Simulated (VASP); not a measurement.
Write the native input for VASP 6.6.1 that does the following.

| Property | Result |
| --- | --- |
| Task | single point |
| Functional | PBE |
| Potentials or basis | VASP PAW PBE potentials, release 64 (Ca_sv, Ge_d, H) |
| Cutoff | 520 eV |
| k mesh | 10 × 10 × 10 |
| Occupations | gaussian, width 0.1 eV |
| Spin | no spin polarisation |
| Dipole correction | no |
| Further INCAR settings | ALGO = Normal; EDIFF = 1e-06; NBANDS = 40 |

The structure of CaGeH4 lies in POSCAR:

```
CaGeH4
1.0
   -2.5237207838      2.5237207838      5.4293388512
    2.5237207838     -2.5237207838      5.4293388512
    2.5237207838      2.5237207838     -5.4293388512
Ca Ge H
2 2 8
Direct
    0.2500000000      0.7500000000      0.5000000000
    0.5000000000      0.5000000000      0.0000000000
    0.7500000000      0.2500000000      0.5000000000
    0.0000000000      0.0000000000      0.0000000000
    0.6491922763      0.6250000000      0.5241922763
    0.3750000000      0.3508077237      0.4758077237
    0.1008077237      0.1250000000      0.4758077237
    0.8750000000      0.8991922763      0.5241922763
    0.1008077237      0.6250000000      0.9758077237
    0.3750000000      0.8991922763      0.0241922763
    0.6491922763      0.1250000000      0.0241922763
    0.8750000000      0.3508077237      0.9758077237
```

One way to write it, as run:

INCAR

```
ALGO = Normal ; EDIFF = 1E-6
ENCUT = 520 ; GGA = PE
ISIF = 2 ; ISMEAR = 0
LASPH = True ; LCHARG = True
LELF = True ; LREAL = False
LVHAR = True ; LWAVE = False
NBANDS = 40 ; NELM = 60
PREC = Accurate ; SIGMA = 0.1
```

KPOINTS

```
k-points
0
Gamma
  10 10 10
```

Potentials or basis: VASP PAW PBE potentials, release 64 (Ca_sv, Ge_d, H).

Launch:

```console
$ cat potpaw_PBE.64/Ca_sv/POTCAR potpaw_PBE.64/Ge_d/POTCAR potpaw_PBE.64/H/POTCAR > POTCAR
$ mpirun -np 1 vasp_std > vasp.out
```

It gave:

```
Pressure               : 0.0 GPa
Largest force          : 0.006 eV/Å
Band gap on the k mesh : zero (bands 28 and 29 overlap by 0.46 eV)
```

It took 6.4 min on 1 thread of Intel(R) Xeon(R) 6975P-C (Granite Rapids), on a shared host, peak memory 0.66 GiB.
